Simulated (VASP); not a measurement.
# AlAs (F-43m) in VASP: settings compared

AlAs is run at these levels: RPBE, revPBE+D3(BJ); tasks: single point.

Everything below comes from runs of VASP 6.6.1. Logs are shortened: lines on timing, memory, paths and dates and some standing lists are left out, and cuts for length are marked.

### 1 The cell of the first run

Symmetry: F-43m, No. 216, cubic system. The conventional cell has a = 5.735 Å, b = 5.735 Å, c = 5.735 Å, α = 90.00°, β = 90.00°, γ = 90.00°. Within 3.3 Å of As (site symmetry -43m) lie 4 Al at 2.48 Å. Within 3.3 Å of Al (site symmetry -43m) lie 4 As at 2.48 Å.

### 2 Single point, RPBE

Input file INCAR:

```
SYSTEM = AlAs
ALGO = Normal ; EDIFF = 1E-6
ENCUT = 500 ; GGA = RP
GGA_COMPAT = .False. ; ISIF = 2
ISMEAR = -1 ; LASPH = .True.
LCHARG = .False. ; LREAL = .False.
LWAVE = .False. ; NBANDS = 11
NELM = 120 ; PREC = Accurate
SIGMA = 0.05
```

Input file KPOINTS:

```
k-points
0
Gamma
  8 8 8
  0 0 0
```

Input file POSCAR:

```
AlAs
1.0
    0.0000000000      2.8676463766      2.8676463766
    2.8676463766      0.0000000000      2.8676463766
    2.8676463766      2.8676463766      0.0000000000
As Al
1 1
Direct
    0.7500000000      0.7500000000      0.7500000000
    0.0000000000      0.0000000000      0.0000000000
```

Potentials or basis: VASP PAW PBE potentials, release 64 (As, Al).

On the command line:

```bash
$ cat potpaw_PBE.64/As/POTCAR potpaw_PBE.64/Al/POTCAR > POTCAR
$ mpirun -np 1 vasp_std > vasp.out
```

OUTCAR:

```text
SYSTEM = AlAs
   EDIFF = 1E-6
   ENCUT = 500
   GGA = RP
   ISIF = 2
   ISMEAR = -1
   LASPH = .True.
   LREAL = .False.
   NELM = 120
   PREC = Accurate

 ion  position               nearest neighbor table
   1  0.750  0.750  0.750-   2 2.48   2 2.48   2 2.48   2 2.48
   2  0.000  0.000  0.000-   1 2.48   1 2.48   1 2.48   1 2.48

  LATTYP: Found a face centered cubic cell.
 ALAT       =     5.7352927532

  Lattice vectors:

 A1 = (   0.0000000000,   2.8676463766,   2.8676463766)
 A2 = (   2.8676463766,   0.0000000000,   2.8676463766)
 A3 = (   2.8676463766,   2.8676463766,   0.0000000000)

Analysis of symmetry for initial positions (statically):
=====================================================================
 Subroutine PRICEL returns:
 Original cell was already a primitive cell.

 Routine SETGRP: Setting up the symmetry group for a
 face centered cubic supercell.

 Subroutine GETGRP returns: Found 24 space group operations
 (whereof 24 operations were pure point group operations)
 out of a pool of 48 trial point group operations.

The static configuration has the point symmetry T_d .

Analysis of symmetry for dynamics (positions and initial velocities):
=====================================================================
 Subroutine PRICEL returns:
 Original cell was already a primitive cell.

 Routine SETGRP: Setting up the symmetry group for a
 face centered cubic supercell.

 Subroutine GETGRP returns: Found 24 space group operations
 (whereof 24 operations were pure point group operations)
 out of a pool of 48 trial point group operations.

The dynamic configuration has the point symmetry T_d .

 Subroutine INISYM returns: Found 24 space group operations
 (whereof 24 operations are pure point group operations),
 and found     1 'primitive' translations

----------------------------------------------------------------------------------------

                                     Primitive cell

  volume of cell :      47.1636

  direct lattice vectors                    reciprocal lattice vectors
     0.000000000  2.867646377  2.867646377    -0.174359016  0.174359016  0.174359016
     2.867646377  0.000000000  2.867646377     0.174359016 -0.174359016  0.174359016
     2.867646377  2.867646377  0.000000000     0.174359016  0.174359016 -0.174359016

  length of vectors
     4.055464398  4.055464398  4.055464398     0.301998674  0.301998674  0.301998674

  position of ions in fractional coordinates (direct lattice)
     0.750000000  0.750000000  0.750000000
[... 80 lines left out ...]
   EDIFFG = 0.1E-04   stopping-criterion for IOM
   NSW    =      0    number of steps for IOM
   IBRION =     -1    ionic relax: 0-MD 1-quasi-New 2-CG
   NFREE  =      0    steps in history (QN), initial steepest desc. (CG)
   ISIF   =      2    stress and relaxation
   ISYM   =      2    0-nonsym 1-usesym 2-fastsym
   POTIM  = 0.5000    time-step for ionic-motion
   TEBEG  =    0.0;   TEEND  =   0.0 temperature during run
   PSTRESS=    0.0 pullay stress
   NELECT =       8.0000    total number of electrons
   NUPDOWN=      -1.0000    fix difference up-down
   EMIN   =  10.00;   EMAX   =-10.00  energy-range for DOS
   EFERMI =   0.00;   METHOD = LEGACY
   ISMEAR =    -1;   SIGMA  =   0.05  broadening in eV -4-tet -1-fermi 0-gaus
   EFERMI_NEDOS =   21; number of points for ismear=-14 and -15
   IALGO  =     38    algorithm
   IMIX   =      4    mixing-type and parameters
     AMIX     =   0.40;   BMIX     =  1.00
     AMIX_MAG =   1.60;   BMIX_MAG =  1.00
  volume/ion in A,a.u.               =      23.58       159.14
  Fermi-wavevector in a.u.,A,eV,Ry     =   0.906225  1.712516 11.173692  0.821243
  Thomas-Fermi vector in A             =   2.029887
   LORBIT       =      0    0 simple, 1 ext, 2 COOP (PROOUT), +10 PAW based schemes
   GGA     = RP    functional components
   LHFCALC =     F    Hartree Fock is set to
   AEXX    =    0.0000 exact exchange contribution
   IVDW    =     0    specifies the selected vdW correction
   LEPSILON=     F    determine dielectric tensor
   LRPA    =     F    only Hartree local field effects (RPA)
 non-spin polarized calculation
  energy-cutoff  :      500.00
  volume of cell :       47.16
 maximum number of plane-waves:      1243
 NGX is ok and might be reduce to    30
   NGX = 15   NGY = 15   NGZ = 15

 number of electron       7.9999999 magnetization

 Free energy of the ion-electron system (eV)
  ---------------------------------------------------
  ext. energy  EPLUGINS =         0.00000000
  ---------------------------------------------------
  free energy    TOTEN  =        -8.81754623 eV

  energy without entropy =       -8.81754623  energy(sigma->0) =       -8.81754623

 E-fermi :   4.4494     XC(G=0):  -8.7628

 val. band max:        3.6492635569   @ k =   0.0000   0.0000   0.0000
 cond. band min:       5.2331509528   @ k =   0.5000   0.5000   0.0000
 fundamental gap:      1.5838873959
 Fermi energy:         4.4493751047

 k-point     1 :       0.0000    0.0000    0.0000
  band No.  band energies     occupation
      1      -7.9639      2.00000
      2       3.6493      2.00000
      3       3.6493      2.00000
      4       3.6493      2.00000
      5       5.5344      0.00000
      6       7.8982      0.00000
      7       7.8982      0.00000
      8       7.8982      0.00000
      9      12.5322      0.00000
     10      12.5611      0.00000
     11      12.5611      0.00000
[... 309 lines left out ...]
 k-point    24 :      -0.3750    0.2500    0.1250
  band No.  band energies     occupation
      1      -6.3873      2.00000
      2      -1.4373      2.00000
      3       1.0818      2.00000
      4       2.1816      2.00000
      5       7.2846      0.00000
      6       7.9241      0.00000
      7      10.2113      0.00000
      8      11.2004      0.00000
      9      11.9166      0.00000
     10      14.5542      0.00000
     11      15.8127      0.00000

 [... further k-points ...]
[... 5 lines left out ...]
  --------------------------------------------------------------------------------------
  -------------------------------------------------------------------------------------
  Total        0.3874928      0.3874928      0.3874928     -0.0000000     -0.0000000     -0.0000000
  in kB       13.1633818     13.1633818     13.1633818     -0.0000000     -0.0000000     -0.0000000
  external PRESSURE =      13.1633818 kB  Pullay stress =       0.0000000 kB

 VOLUME and BASIS-vectors are now :
 -----------------------------------------------------------------------------
  energy-cutoff  :      500.00
  volume of cell :       47.16
      direct lattice vectors                 reciprocal lattice vectors
     0.000000000  2.867646377  2.867646377    -0.174359016  0.174359016  0.174359016
     2.867646377  0.000000000  2.867646377     0.174359016 -0.174359016  0.174359016
     2.867646377  2.867646377  0.000000000     0.174359016  0.174359016 -0.174359016

 POSITION                                       TOTAL-FORCE (eV/Angst)
 -----------------------------------------------------------------------------------
      4.30147      4.30147      4.30147        -0.000000     -0.000000     -0.000000
      0.00000      0.00000      0.00000         0.000000      0.000000      0.000000
 -----------------------------------------------------------------------------------
    total drift:                               -0.000000     -0.000000     -0.000000

  FREE ENERGIE OF THE ION-ELECTRON SYSTEM (eV)
  ---------------------------------------------------
  free  energy   TOTEN  =        -8.8175462326 eV

  energy  without entropy=       -8.8175462294  energy(sigma->0) =       -8.81754623
```

OSZICAR:

```text
N       E                     dE             d eps       ncg     rms          rms(c)
DAV:   1     0.141915624745E+02    0.14192E+02   -0.28865E+03   638   0.532E+02
DAV:   2    -0.800775983101E+01   -0.22199E+02   -0.21330E+02   792   0.867E+01
DAV:   3    -0.897702700534E+01   -0.96927E+00   -0.96741E+00   826   0.182E+01
DAV:   4    -0.898490791362E+01   -0.78809E-02   -0.78804E-02   718   0.193E+00
DAV:   5    -0.898506776754E+01   -0.15985E-03   -0.15985E-03   808   0.270E-01    0.338E+00
DAV:   6    -0.883049612232E+01    0.15457E+00   -0.30836E-01   686   0.200E+00    0.196E+00
DAV:   7    -0.881302436286E+01    0.17472E-01   -0.15821E-01   737   0.160E+00    0.696E-01
DAV:   8    -0.881687533099E+01   -0.38510E-02   -0.13361E-02   677   0.557E-01    0.132E-01
DAV:   9    -0.881716762333E+01   -0.29229E-03   -0.41537E-04   791   0.120E-01    0.855E-02
DAV:  10    -0.881753880609E+01   -0.37118E-03   -0.74831E-04   677   0.143E-01    0.217E-02
DAV:  11    -0.881754382682E+01   -0.50207E-05   -0.56703E-05   778   0.301E-02    0.107E-02
DAV:  12    -0.881754578366E+01   -0.19568E-05   -0.60267E-06   701   0.139E-02    0.493E-03
DAV:  13    -0.881754623258E+01   -0.44892E-06   -0.25139E-06   752   0.774E-03
   1 F= -.88175462E+01 E0= -.88175462E+01  d E =-.319043E-08
```

stdout:

```text
POSCAR found type information on POSCAR AsAl
 POSCAR found :  2 types and       2 ions
 scaLAPACK will be used
 -----------------------------------------------------------------------------
|                                                                             |
|                                                                             |
|     You enforced a specific xc type in the INCAR file but a different       |
|     I HOPE YOU KNOW WHAT YOU ARE DOING!                                     |
|                                                                             |
 -----------------------------------------------------------------------------

 LDA part: xc-table for (Slater+PW92), standard interpolation
 POSCAR, INCAR and KPOINTS ok, starting setup
 FFT: planning ... GRIDC
 FFT: planning ... GRID_SOFT
 FFT: planning ... GRID
 WAVECAR not read
 entering main loop
```

Run time: 26 s. Hardware: 1 thread of Intel Xeon 8259CL, shared host; peak memory 0.17 GiB.

What came out:

* Free energy: -8.8175 eV
* Pressure: 1.3 GPa
* Band gap on the k mesh: 1.58 eV (least direct gap 1.89 eV)

Caveat: the PAW data sets were made with another functional, which shifts forces and pressure a little. A hybrid or GW would open this gap; RPBE tends to underestimate it.

### 3 Single point, RPBE

This run uses another cell than the first one, of 24.04 Å³/atom.

Input file INCAR:

```
SYSTEM = AlAs
ALGO     = Normal         ! electronic algorithm
EDIFF    = 1E-6           ! SCF threshold, eV
ENCUT    = 500            ! plane-wave cutoff, eV
GGA      = RP             ! functional
GGA_COMPAT= .FALSE.      
ISIF     = 2              ! what is computed and relaxed
ISMEAR   = -1             ! smearing method
LASPH    = .TRUE.         ! aspherical terms in the spheres
LCHARG   = .TRUE.         ! write CHGCAR
LELF     = .TRUE.         ! ELF
LREAL    = .FALSE.        ! projectors in reciprocal space
LVHAR    = .TRUE.       
LWAVE    = .FALSE.        ! write WAVECAR
NBANDS   = 11             ! bands
NELM     = 120            ! most SCF steps
PREC     = Accurate       ! precision mode
SIGMA    = 0.05           ! smearing width, eV
```

Input file KPOINTS:

```
k-points
0
G
  8 8 8
  0 0 0
```

Input file POSCAR:

```
AlAs
1.0
    0.0000000000      2.8859121326      2.8859121326
    2.8859121326      0.0000000000      2.8859121326
    2.8859121326      2.8859121326      0.0000000000
As Al
1 1
Direct
    0.7500000000      0.7500000000      0.7500000000
    0.0000000000      0.0000000000      0.0000000000
```

Potentials or basis: VASP PAW PBE potentials, release 64 (As, Al).

On the command line:

```bash
$ cat potpaw_PBE.64/As/POTCAR potpaw_PBE.64/Al/POTCAR > POTCAR
$ mpirun -np 1 vasp_std > vasp.out
```

It took 33 s on 1 thread of Intel Xeon 8259CL, shared host; peak memory 0.17 GiB.

It converged, with:

```
Free energy            : -8.8214 eV
Pressure               : 0.0 GPa
Band gap on the k mesh : 1.62 eV (least direct gap 1.74 eV)
```

Levels at points of the mesh, in eV from the valence-band top:
```csv
k point,band 1,band 2,band 3,band 4,band 5,band 6,band 7,band 8,band 9
"(0.00, 0.00, 0.00)",-11.51,0.00,0.00,0.00,1.74,4.22,4.22,4.22,8.79
"(0.50, 0.00, 0.00)",-10.22,-5.29,-0.78,-0.78,2.03,4.67,4.67,7.78,10.89
"(0.50, 0.50, 0.00)",-9.73,-5.20,-2.04,-2.04,1.62,2.37,9.95,9.95,11.29
```

Caveat: the PAW data sets were made with another functional, which shifts forces and pressure a little. A k mesh can miss the band edges.

### 4 Single point, revPBE+D3(BJ)

Input file INCAR:

```
SYSTEM = AlAs
PREC = Accurate ; ENCUT = 500
EDIFF = 1E-6 ; ISMEAR = -1
SIGMA = 0.05 ; LREAL = .FALSE.
LASPH = .TRUE. ; NELM = 120
ALGO = Normal ; ISIF = 2
LWAVE = .FALSE. ; LCHARG = .TRUE.
GGA = RE ; IVDW = 12
LELF = .TRUE. ; LVHAR = .TRUE.
NBANDS = 11 ; GGA_COMPAT = .FALSE.
```

Input file KPOINTS:

```
regular mesh
0
G
  8 8 8
  0 0 0
```

Input file POSCAR:

```
AlAs
1.0
    0.0000000000      2.8676463766      2.8676463766
    2.8676463766      0.0000000000      2.8676463766
    2.8676463766      2.8676463766      0.0000000000
As Al
1 1
Direct
    0.7500000000      0.7500000000      0.7500000000
    0.0000000000      0.0000000000      0.0000000000
```

On the command line:

```bash
$ cat potpaw_PBE.64/As/POTCAR potpaw_PBE.64/Al/POTCAR > POTCAR
$ mpirun -np 1 vasp_std > vasp.out
```

Run time: 22 s. Hardware: 1 thread of Intel Xeon 8259CL, shared host; peak memory 0.18 GiB.

The run converged. Its results:

| Quantity | Value |
| --- | --- |
| Free energy | -10.0759 eV |
| Pressure | -3.5 GPa |
| Band gap on the k mesh | 1.56 eV (least direct gap 1.85 eV) |
| Dispersion energy per atom | -0.586 eV |

Levels at points of the mesh, in eV from the valence-band top:
```tsv
k point	band 1	band 2	band 3	band 4	band 5	band 6	band 7	band 8	band 9
(0.00, 0.00, 0.00)	-11.62	0.00	0.00	0.00	1.85	4.24	4.24	4.24	8.83
(0.50, 0.00, 0.00)	-10.29	-5.37	-0.80	-0.80	2.07	4.67	4.67	7.77	11.00
(0.50, 0.50, 0.00)	-9.78	-5.27	-2.08	-2.08	1.56	2.35	10.08	10.08	11.46
```

Caveat: the cell stands under tension; the PAW data sets were made with another functional, which shifts forces and pressure a little. A hybrid or GW would open this gap; revPBE tends to underestimate it.

### 5 Summary

```tsv
level	cell	gap on the mesh (eV)	pressure (GPa)
RPBE	a = 4.055 Å, angles 60.0°, 2 atoms	1.58	1.3
RPBE	a = 4.081 Å, angles 60.0°, 2 atoms	1.62	0.0
revPBE+D3(BJ)	a = 4.055 Å, angles 60.0°, 2 atoms	1.56	-3.5
```

Alike in all rows: task single point; potentials or basis VASP PAW PBE potentials, release 64 (As, Al); no spin polarisation; k mesh 8 × 8 × 8; cutoff (eV) 500; smearing fermi-dirac 0.05 eV.

Caveats: the PAW data sets were made with another functional, which shifts forces and pressure a little; the cell stands under tension (at least some runs).

Absolute energies hang on the potentials; compare differences alone.
